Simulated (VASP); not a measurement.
# Te2Mo in VASP: single point with PBE+D3(BJ)

Aim: the single point of Te2Mo with PBE+D3(BJ).

All numbers are computed with VASP 6.6.1; they aren't measurements. Logs are shortened: lines on timing, memory, paths and dates and some standing lists are left out, and cuts for length are marked.

### Step 1. The cell of the first run

The cell holds a slab with vacuum, 3 atoms: a = 3.477 Å, b = 3.477 Å, c = 24.904 Å, α = 90.00°, β = 90.00°, γ = 120.00°.

### Step 2. Single point, PBE+D3(BJ)

File INCAR:

```
SYSTEM = Te2Mo
ALGO     = Normal         ! electronic algorithm
DIPOL    = 0.5 0.5 0.256
EDIFF    = 1E-6           ! SCF threshold, eV
ENCUT    = 400            ! plane-wave cutoff, eV
GGA      = PE             ! functional
GGA_COMPAT= .False.      
IDIPOL   = 3            
ISIF     = 2              ! what is computed and relaxed
ISMEAR   = 0              ! smearing method
IVDW     = 12             ! dispersion correction
LASPH    = .True.         ! aspherical terms in the spheres
LCHARG   = .False.        ! write CHGCAR
LDIPOL   = .True.       
LREAL    = .False.        ! projectors in reciprocal space
LWAVE    = .False.        ! write WAVECAR
NBANDS   = 20             ! bands
NELM     = 120            ! most SCF steps
NELMDL   = -8           
PREC     = Accurate       ! precision mode
SIGMA    = 0.1            ! smearing width, eV
```

File KPOINTS:

```
k-points
0
Gamma
  12 12 1
  0 0 0
```

File POSCAR:

```
Te2Mo
1.0
    3.4771333111      0.0000000000      0.0000000000
   -1.7385666555      3.0112857798      0.0000000000
    0.0000000000      0.0000000000     24.9035121536
Mo Te
1 2
Direct
    0.0000000000      0.0000000000      0.2560945342
    0.3333333333      0.6666666667      0.3314916642
    0.6666666667      0.3333333333      0.1806974041
```

Potentials or basis: VASP PAW PBE potentials, release 64 (Mo_sv, Te).

The run is started by

```bash
$ cat potpaw_PBE.64/Mo_sv/POTCAR potpaw_PBE.64/Te/POTCAR > POTCAR
$ mpirun -np 1 vasp_std > vasp.out
```

OUTCAR:

```text
SYSTEM = Te2Mo
   EDIFF = 1E-6
   ENCUT = 400
   GGA = PE
   ISIF = 2
   ISMEAR = 0
   IVDW = 12
   LASPH = .True.
   LREAL = .False.
   NELM = 120
   NELMDL = -8
   PREC = Accurate
 IVDW          = 12

 ion  position               nearest neighbor table
   1  0.000  0.000  0.256-   2 2.75   2 2.75   2 2.75   3 2.75   3 2.75   3 2.75
   2  0.333  0.667  0.331-   1 2.75   1 2.75   1 2.75
   3  0.667  0.333  0.181-   1 2.75   1 2.75   1 2.75

  LATTYP: Found a hexagonal cell.
 ALAT       =     3.4771333111
 C/A-ratio  =     7.1620814980

  Lattice vectors:

 A1 = (   3.4771333111,   0.0000000000,   0.0000000000)
 A2 = (  -1.7385666555,   3.0112857798,   0.0000000000)
 A3 = (   0.0000000000,   0.0000000000,  24.9035121536)

Analysis of symmetry for initial positions (statically):
=====================================================================
 Subroutine PRICEL returns:
 Original cell was already a primitive cell.

 Routine SETGRP: Setting up the symmetry group for a
 hexagonal supercell.

 Subroutine GETGRP returns: Found 12 space group operations
 (whereof  6 operations were pure point group operations)
 out of a pool of 24 trial point group operations.

The static configuration has the point symmetry C_3v.
 The point group associated with its full space group is D_3d.

Analysis of symmetry for dynamics (positions and initial velocities):
=====================================================================
 Subroutine PRICEL returns:
 Original cell was already a primitive cell.

 Routine SETGRP: Setting up the symmetry group for a
 hexagonal supercell.

 Subroutine GETGRP returns: Found 12 space group operations
 (whereof  6 operations were pure point group operations)
 out of a pool of 24 trial point group operations.

The dynamic configuration has the point symmetry C_3v.
 The point group associated with its full space group is D_3d.

 Subroutine INISYM returns: Found 12 space group operations
 (whereof  6 operations are pure point group operations),
 and found     1 'primitive' translations

----------------------------------------------------------------------------------------

                                     Primitive cell

  volume of cell :     260.7558

  direct lattice vectors                    reciprocal lattice vectors
     3.477133311  0.000000000  0.000000000     0.287593230  0.166042029  0.000000000
    -1.738566655  3.011285780  0.000000000     0.000000000  0.332084057  0.000000000
     0.000000000  0.000000000 24.903512154     0.000000000  0.000000000  0.040154979

  length of vectors
     3.477133311  3.477133311 24.903512154     0.332084057  0.332084057  0.040154979

  position of ions in fractional coordinates (direct lattice)
     0.000000000  0.000000000  0.256094534
     0.333333333  0.666666667  0.331491664
     0.666666667  0.333333333  0.180697404

  ion indices of the primitive-cell ions
   primitive index   ion index
                 1           1
                 2           2
                 3           3

----------------------------------------------------------------------------------------

 KPOINTS: k-points

Automatic generation of k-mesh.
 Grid dimensions read from file:
 generate k-points for:   12   12    1

 Generating k-lattice:

  Cartesian coordinates                     Fractional coordinates (reciprocal lattice)
     0.023966102  0.013836836  0.000000000     0.083333333  0.000000000  0.000000000
     0.000000000  0.027673671  0.000000000     0.000000000  0.083333333  0.000000000
     0.000000000  0.000000000  0.040154979     0.000000000  0.000000000  1.000000000

  Length of vectors
     0.027673671  0.027673671  0.040154979

  Shift w.r.t. Gamma in fractional coordinates (k-lattice)
     0.000000000  0.000000000  0.000000000

 Subroutine IBZKPT returns following result:
 ===========================================

 Found     19 irreducible k-points:

 Following reciprocal coordinates:
            Coordinates               Weight
  0.000000  0.000000  0.000000      1.000000
  0.083333  0.000000  0.000000      6.000000
  0.166667  0.000000  0.000000      6.000000
  0.250000 -0.000000  0.000000      6.000000
  0.333333  0.000000  0.000000      6.000000
  0.416667 -0.000000  0.000000      6.000000
[... 11 lines left out ...]
  0.333333  0.250000  0.000000     12.000000
  0.333333  0.333333  0.000000      2.000000
   k-points           NKPTS =     19   k-points in BZ     NKDIM =     19   number of bands    NBANDS=     20
   number of dos      NEDOS =    301   number of ions     NIONS =      3
   total plane-waves  NPLWV =  93312
   dimension x,y,z NGX =    24 NGY =   24 NGZ =  162
   dimension x,y,z NGXF=    48 NGYF=   48 NGZF=  324
   ions per type =               1   2
   NGX,Y,Z   is equivalent  to a cutoff of  11.47, 11.47, 10.81 a.u.
   NGXF,Y,Z  is equivalent  to a cutoff of  22.95, 22.95, 21.63 a.u.
 SYSTEM =  Te2Mo
   PREC   = accura    normal or accurate (medium, high low for compatibility)
   ISTART =      0    job   : 0-new  1-cont  2-samecut
   ICHARG =      2    charge: 1-file 2-atom 10-const
   ISPIN  =      1    spin polarized calculation?
   LNONCOLLINEAR =      F non collinear calculations
   LSORBIT =      F    spin-orbit coupling
   LASPH  =      T    aspherical Exc in radial PAW
   ENCUT  =  400.0 eV  29.40 Ry    5.42 a.u.   5.67  5.67 40.61*2*pi/ulx,y,z
   NELM   =    120;   NELMIN=  2; NELMDL= -8     # of ELM steps
   EDIFF  = 0.1E-05   stopping-criterion for ELM
   LREAL  =      F    real-space projection
[... 7 lines left out ...]
   TEBEG  =    0.0;   TEEND  =   0.0 temperature during run
   PSTRESS=    0.0 pullay stress
   NELECT =      26.0000    total number of electrons
   NUPDOWN=      -1.0000    fix difference up-down
   EMIN   =  10.00;   EMAX   =-10.00  energy-range for DOS
   EFERMI =   0.00;   METHOD = LEGACY
   ISMEAR =     0;   SIGMA  =   0.10  broadening in eV -4-tet -1-fermi 0-gaus
   EFERMI_NEDOS =   21; number of points for ismear=-14 and -15
   IALGO  =     38    algorithm
   IMIX   =      4    mixing-type and parameters
     AMIX     =   0.40;   BMIX     =  1.00
     AMIX_MAG =   1.60;   BMIX_MAG =  1.00
  volume/ion in A,a.u.               =      86.92       586.56
  Fermi-wavevector in a.u.,A,eV,Ry     =   0.759139  1.434565  7.840929  0.576292
  Thomas-Fermi vector in A             =   1.857867
   LORBIT       =      0    0 simple, 1 ext, 2 COOP (PROOUT), +10 PAW based schemes
   GGA     = PE    functional components
   LHFCALC =     F    Hartree Fock is set to
   AEXX    =    0.0000 exact exchange contribution
   IVDW    =    12    specifies the selected vdW correction
   LEPSILON=     F    determine dielectric tensor
   LRPA    =     F    only Hartree local field effects (RPA)
 non-spin polarized calculation
 Gauss-broadening in eV      SIGMA  =   0.10
  energy-cutoff  :      400.00
  volume of cell :      260.76
 maximum number of plane-waves:      4761
 NGX is ok and might be reduce to    24
   NGX = 11   NGY = 11   NGZ = 81

 dipolmoment           0.000000      0.000000     -0.000001 electrons x Angstroem

 number of electron      26.0000009 magnetization

 dipolmoment           0.000000      0.000000      0.000004 electrons x Angstroem

 Free energy of the ion-electron system (eV)
  ---------------------------------------------------
  ext. energy  EPLUGINS =         0.00000000
  ---------------------------------------------------
  free energy    TOTEN  =       -17.50630849 eV

  energy without entropy =      -17.50054776  energy(sigma->0) =      -17.50342812

 E-fermi :  -0.5003     XC(G=0):  -3.4717

 val. band max:       -0.5618971173   @ k =   0.2500   0.2500   0.0000
 cond. band min:      -0.4764526621   @ k =   0.2500   0.2500   0.0000
 fundamental gap:      0.0854444552
 Fermi energy:        -0.5002666994

 k-point     1 :       0.0000    0.0000    0.0000
  band No.  band energies     occupation
      1     -61.8287      2.00000
      2     -35.9569      2.00000
      3     -35.8706      2.00000
      4     -35.8706      2.00000
      5     -13.8204      2.00000
      6     -13.0656      2.00000
[... 12 lines left out ...]
     19       3.2155      0.00000
     20       3.8481      0.00000

 k-point     2 :       0.0833    0.0000    0.0000
  band No.  band energies     occupation
      1     -61.8279      2.00000
      2     -35.9548      2.00000
      3     -35.8802      2.00000
      4     -35.8729      2.00000
      5     -13.7161      2.00000
      6     -12.9940      2.00000
[... 12 lines left out ...]
     19       3.3507      0.00000
     20       3.9678      0.00000

 k-point     3 :       0.1667    0.0000    0.0000
  band No.  band energies     occupation
      1     -61.8259      2.00000
      2     -35.9493      2.00000
      3     -35.9062      2.00000
      4     -35.8790      2.00000
      5     -13.4116      2.00000
      6     -12.7862      2.00000
[... 12 lines left out ...]
     19       3.7208      0.00000
     20       4.3083      0.00000

 k-point     4 :       0.2500   -0.0000    0.0000
  band No.  band energies     occupation
      1     -61.8231      2.00000
      2     -35.9433      2.00000
      3     -35.9399      2.00000
      4     -35.8874      2.00000
      5     -12.9369      2.00000
      6     -12.4640      2.00000
[... 314 lines left out ...]
 k-point    18 :       0.3333    0.2500    0.0000
  band No.  band energies     occupation
      1     -61.8166      2.00000
      2     -35.9858      2.00000
      3     -35.9455      2.00000
      4     -35.9240      2.00000
      5     -11.4269      2.00000
      6     -11.3139      2.00000
[... 12 lines left out ...]
     19       5.0146      0.00000
     20       5.7889      0.00000

 k-point    19 :       0.3333    0.3333    0.0000
  band No.  band energies     occupation
      1     -61.8162      2.00000
      2     -35.9685      2.00000
      3     -35.9685      2.00000
      4     -35.9229      2.00000
      5     -11.2750      2.00000
      6     -11.2750      2.00000
[... 12 lines left out ...]
     19       5.7582      0.00000
     20       5.7582      0.00000

------------------------ aborting loop because EDIFF is reached ----------------------------------------

 vacuum level on the upper side and lower side of the slab       (xc-potential included)        -0.007        -0.007

 Edisp (eV)   -1.20616

 E8    (eV) :    -0.5866

  FORCE on cell =-STRESS in cart. coord.  units (eV):
  Direction    XX          YY          ZZ          XY          YZ          ZX
  --------------------------------------------------------------------------------------
  -------------------------------------------------------------------------------------
  Total      -0.92902    -0.92902    -0.71153    -0.00000    -0.00000     0.00000
  in kB      -5.70825    -5.70825    -4.37187    -0.00000    -0.00000     0.00000
  external pressure =       -5.26 kB  Pullay stress =        0.00 kB

 VOLUME and BASIS-vectors are now :
 -----------------------------------------------------------------------------
  energy-cutoff  :      400.00
  volume of cell :      260.76
      direct lattice vectors                 reciprocal lattice vectors
     3.477133311  0.000000000  0.000000000     0.287593230  0.166042029  0.000000000
    -1.738566655  3.011285780  0.000000000     0.000000000  0.332084057  0.000000000
     0.000000000  0.000000000 24.903512154     0.000000000  0.000000000  0.040154979

 POSITION                                       TOTAL-FORCE (eV/Angst)
 -----------------------------------------------------------------------------------
      0.00000      0.00000      6.37765        -0.000000      0.000000     -0.000000
     -0.00000      2.00752      8.25531         0.000000     -0.000000     -0.159457
      1.73857      1.00376      4.50000        -0.000000      0.000000      0.159457
 -----------------------------------------------------------------------------------
    total drift:                                0.000000      0.000000      0.000056

  FREE ENERGIE OF THE ION-ELECTRON SYSTEM (eV)
  ---------------------------------------------------
  free  energy   TOTEN  =       -18.7124679946 eV

  energy  without entropy=      -18.7067072657  energy(sigma->0) =      -18.70958763

 vacuum level on the upper side and lower side of the slab         3.692         3.691
```

Run time: 3.9 min. Hardware: 1 thread of Intel Xeon 8481C, shared host; peak memory 0.32 GiB.

Results:

* Free energy: -18.7125 eV
* Largest force: 0.159 eV/Å
* Band gap on the k mesh: zero (bands 13 and 14 overlap by 0.11 eV)
* Dispersion energy per atom: -0.402 eV

Forces in eV/Å, atoms in the order of the input:
```
Mo   0.000  0.000  0.000
Te   0.000  0.000 -0.159
Te   0.000  0.000  0.159
```

Caveat: spin-orbit coupling is left out, which moves the levels of the heavy elements.

The gap in the log of VASP goes by the Fermi energy; the results here count the filled bands.